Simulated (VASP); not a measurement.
Input of a VASP 6.6.1 run:

INCAR

```
ALGO = Normal ; DIPOL = 0.5 0.5 0.500
EDIFF = 1E-7 ; ENCUT = 520
GGA = PE ; IDIPOL = 3
ISIF = 2 ; ISMEAR = -1
LASPH = True ; LCHARG = False
LDIPOL = True ; LREAL = False
LWAVE = False ; NBANDS = 37
NELM = 100 ; PREC = Accurate
SIGMA = 0.1
```

The input KPOINTS:

```
k-points
0
Gamma
  13 13 1
```

Contents of POSCAR:

```
Ta4W
1.0
    2.8752873616      0.0000000000      0.0000000000
   -0.9584291205      2.7108469216      0.0000000000
    0.0000000000      0.0000000000     25.3906000000
W Ta
1 4
Direct
    0.0000000000      0.0000000000      0.3191703391
    0.5000000000      0.5000000000      0.4075846787
    0.0000000000      0.0000000000      0.5000000013
    0.5000000000      0.5000000000      0.5924153172
    0.0000000000      0.0000000000      0.6808296637
```

Potentials or basis: VASP PAW PBE potentials, release 64 (W_sv, Ta_pv).

The run is started by

```bash
$ cat potpaw_PBE.64/W_sv/POTCAR potpaw_PBE.64/Ta_pv/POTCAR > POTCAR
$ mpirun -np 1 vasp_std > vasp.out
```

Task: Estimate the band gap on the k mesh.

Result: Zero (bands 29 and 30 overlap by 1.66 eV).

Task: Estimate the largest force.

Result: 0.765 eV/Å.

Forces in eV/Å, atoms in the order of the input:
```
W    0.000  0.000  0.743
Ta   0.000  0.000 -0.765
Ta   0.000  0.000  0.030
Ta   0.000  0.000 -0.026
Ta   0.000  0.000  0.018
```

Caveat: spin-orbit coupling is left out, which moves the levels of the heavy elements.

Cost: the PBE single point behind this (5 atoms in its input) needed 14 min (wall time) on one MPI rank of Intel Xeon Platinum 8488C (Sapphire Rapids). The host was shared with other jobs.
